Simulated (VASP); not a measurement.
A run of VASP 6.6.1:

File INCAR:

```
  PREC = Accurate
  ENCUT = 520
  EDIFF = 1E-6
  ISMEAR = -1
  SIGMA = 0.1
  LREAL = F
  LASPH = T
  NELM = 150
  ALGO = Normal
  ISIF = 2
  LWAVE = F
  LCHARG = T
  ISPIN = 2
  MAGMOM = 0 2
  LORBIT = 11
  LMAXMIX = 4
  GGA = PE
  LELF = T
  LVHAR = T
  NBANDS = 21
```

KPOINTS

```
Automatic mesh
0
Gamma
  13 13 13
```

File POSCAR:

```
Ni
1.0
    3.6150000000      1.8075000000      1.8075000000
    1.8075000000      3.6150000000      1.8075000000
    1.8075000000      1.8075000000      3.6150000000
Ni
2
Direct
    0.0000000000      0.0000000000      0.0000000000
    0.5000000000      0.5000000000      0.5000000000
```

Potentials or basis: VASP PAW PBE potentials, release 64 (Ni).

Run with:

```console
$ cat potpaw_PBE.64/Ni/POTCAR > POTCAR
$ mpirun -np 1 vasp_std > vasp.out
```

Hardware: 1 thread of Intel(R) Xeon(R) Platinum 8488C (Sapphire Rapids) (shared host).

Problem. Estimate the wall time of this run.

Solution. Wall time 6.1 min on 1 thread of Intel(R) Xeon(R) Platinum 8488C (Sapphire Rapids), with other jobs on the host, peak memory 0.35 GiB. Counts: scf iterations 17, k points 231.
